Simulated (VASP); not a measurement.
Input of a VASP 6.6.1 run:

INCAR

```
SYSTEM = Zn26MoSe27
PREC     = Accurate       ! precision mode
ENCUT    = 400            ! plane-wave cutoff, eV
EDIFF    = 1E-6           ! SCF threshold, eV
ISMEAR   = 0              ! smearing method
SIGMA    = 0.05           ! smearing width, eV
LREAL    = Auto         
LASPH    = .TRUE.         ! aspherical terms in the spheres
NELM     = 200            ! most SCF steps
ALGO     = Normal         ! electronic algorithm
ISIF     = 2              ! what is computed and relaxed
LWAVE    = .FALSE.        ! write WAVECAR
LCHARG   = .FALSE.        ! write CHGCAR
ISPIN    = 2              ! spin polarisation
MAGMOM   = 0.17 0 0 0 0 0 0 0 0 0 0 0 0 0 0 0 0 0 0 0 0 0 0 0 0 0 0 0 0 0 0 0 0 0 0 0 0 0 0 0 0 0 0 0 0 0 0 0 0 0 0 0 0 0 ! initial moments
LORBIT   = 11             ! projections on sites
LMAXMIX  = 4              ! l up to which the mixer works
GGA      = PE             ! functional
NBANDS   = 281            ! bands
GGA_COMPAT= .FALSE.
```

File KPOINTS:

```
regular mesh
0
G
  1 1 1
  0 0 0
```

The input POSCAR:

```
Zn26MoSe27
1.0
    0.0000000000      8.5014000000      8.5014000000
    8.5014000000      0.0000000000      8.5014000000
    8.5014000000      8.5014000000      0.0000000000
Mo Zn Se
1 26 27
Direct
   -0.0002813055      0.0003401829     -0.0003456050
   -0.0006556185     -0.0004883046      0.3351813099
   -0.0006095295     -0.0004829142      0.6653940412
   -0.0005901402      0.3353864943     -0.0007487075
   -0.0011198876      0.3338733018      0.3333278004
   -0.0005372750      0.3354804907      0.6653746738
   -0.0006249634      0.6659603357     -0.0006678537
   -0.0007329674      0.6659437379      0.3352797774
   -0.0002601234      0.6668125004      0.6665754374
    0.3350841624     -0.0003708033     -0.0006968408
    0.3335933321     -0.0008310151      0.3333213256
    0.3353158631     -0.0004706842      0.6655463248
    0.3335273850      0.3338353775     -0.0011768675
    0.3335710743      0.3338998292      0.3333366426
    0.3332611906      0.3335348619      0.6664415545
    0.3349567847      0.6660212837     -0.0006295334
    0.3334197220      0.6667281585      0.3331141025
    0.3332929152      0.6667721783      0.6664246296
    0.6656625716     -0.0003283189     -0.0006422394
    0.6654915186     -0.0004527619      0.3354327840
    0.6665980739     -0.0000546329      0.6666301924
    0.6656150012      0.3355202126     -0.0007434820
    0.6665375591      0.3335499911      0.3331234331
    0.6665773687      0.3334555495      0.6664926796
    0.6666526987      0.6668934665     -0.0004195198
    0.6665572421      0.6667315350      0.3331032843
    0.6666050084      0.6668227862      0.6666159154
    0.0825844153      0.0829530486      0.0825689465
    0.0829440372      0.0832390491      0.4166147605
    0.0827009947      0.0830081842      0.7511592258
    0.0829185401      0.4171691374      0.0827441208
    0.0829313717      0.4172078217      0.4165699936
    0.0834214176      0.4166800532      0.7497207432
    0.0825147886      0.7519469334      0.0826258692
    0.0834928106      0.7500483295      0.4163967923
    0.0834415637      0.7500586194      0.7497543089
    0.4168106484      0.0832506904      0.0827529721
    0.4167152730      0.0832634175      0.4167425568
    0.4164407438      0.0836581440      0.7497539462
    0.4168004440      0.4172067458      0.0827597832
    0.4166682709      0.4168553850      0.4165484502
    0.4166993739      0.4168917980      0.7495142332
    0.4164928875      0.7501182360      0.0832737158
    0.4166777018      0.7499099748      0.4165432443
    0.4164451774      0.7501057421      0.7497983944
    0.7513033796      0.0830443883      0.0827414142
    0.7498337149      0.0836344406      0.4164390709
    0.7498905817      0.0836025609      0.7498082625
    0.7498523298      0.4167631931      0.0832843485
    0.7496432118      0.4168602445      0.4165867534
    0.7499229279      0.4166944357      0.7497552703
    0.7498493056      0.7501428324      0.0832773621
    0.7497830231      0.7501013184      0.4164341190
    0.7499289248      0.7501471598      0.7497680471
```

Potentials or basis: VASP PAW PBE potentials, release 64 (Mo_sv, Zn, Se).

The run is started by

```bash
$ cat potpaw_PBE.64/Mo_sv/POTCAR potpaw_PBE.64/Zn/POTCAR potpaw_PBE.64/Se/POTCAR > POTCAR
$ mpirun -np 1 vasp_gam > vasp.out
```

Problem. What does it give for the net moment?

Solution. 0.31 μB per cell.

Problem. Estimate the largest force.

Solution. 0.020 eV/Å.

Problem. Estimate the site moments.

Solution. Mo +0.21; Zn +0.00; Se -0.00, +0.00 (each value once) μB.

Forces in eV/Å, atoms in the order of the input:
```
Mo  -0.004 -0.003  0.004
Zn  -0.004 -0.006  0.002
Zn   0.006  0.004  0.003
Zn  -0.001 -0.004 -0.002
Zn   0.000  0.002 -0.001
Zn   0.000  0.002 -0.004
Zn   0.000 -0.004  0.002
Zn  -0.003 -0.008  0.006
Zn  -0.001  0.000  0.001
Zn  -0.002 -0.003 -0.002
Zn   0.003  0.001 -0.001
Zn   0.006 -0.006 -0.004
Zn  -0.001 -0.002  0.001
Zn   0.001  0.001 -0.002
Zn  -0.002  0.001 -0.002
Zn   0.000 -0.001  0.003
Zn   0.002 -0.004 -0.002
Zn   0.002  0.000  0.000
Zn  -0.002 -0.001  0.000
Zn  -0.006 -0.006  0.006
Zn   0.000 -0.002  0.001
Zn  -0.001  0.002  0.000
Zn  -0.003  0.002 -0.002
Zn  -0.001  0.001  0.000
Zn   0.000 -0.001  0.000
Zn   0.003  0.002  0.003
Zn  -0.001 -0.001  0.000
Se  -0.002  0.003 -0.005
Se   0.001  0.003  0.006
Se   0.010  0.014 -0.010
Se   0.002  0.002 -0.001
Se  -0.006  0.004 -0.003
Se  -0.001  0.000  0.001
Se   0.003  0.003  0.002
Se  -0.002  0.001  0.001
Se  -0.001  0.001 -0.001
Se   0.003  0.004  0.000
Se  -0.001 -0.005  0.001
Se   0.001  0.001  0.002
Se   0.001  0.003 -0.003
Se  -0.001 -0.003  0.000
Se   0.001 -0.001 -0.001
Se   0.001 -0.004 -0.002
Se   0.000 -0.002  0.001
Se  -0.002  0.002 -0.003
Se  -0.004  0.012  0.004
Se   0.004  0.000  0.001
Se   0.002 -0.002  0.001
Se   0.000 -0.003  0.001
Se  -0.002 -0.001  0.000
Se  -0.002 -0.002 -0.001
Se   0.001 -0.003  0.001
Se  -0.001  0.000 -0.004
Se   0.002  0.007 -0.002
```

Caveat: the k points lie up to 0.64 Å⁻¹ apart.

Time and hardware: the PBE single point behind this (54 atoms in its input) took 29 min of wall time on one MPI rank of Intel Xeon 8259CL. The host was shared with other jobs.
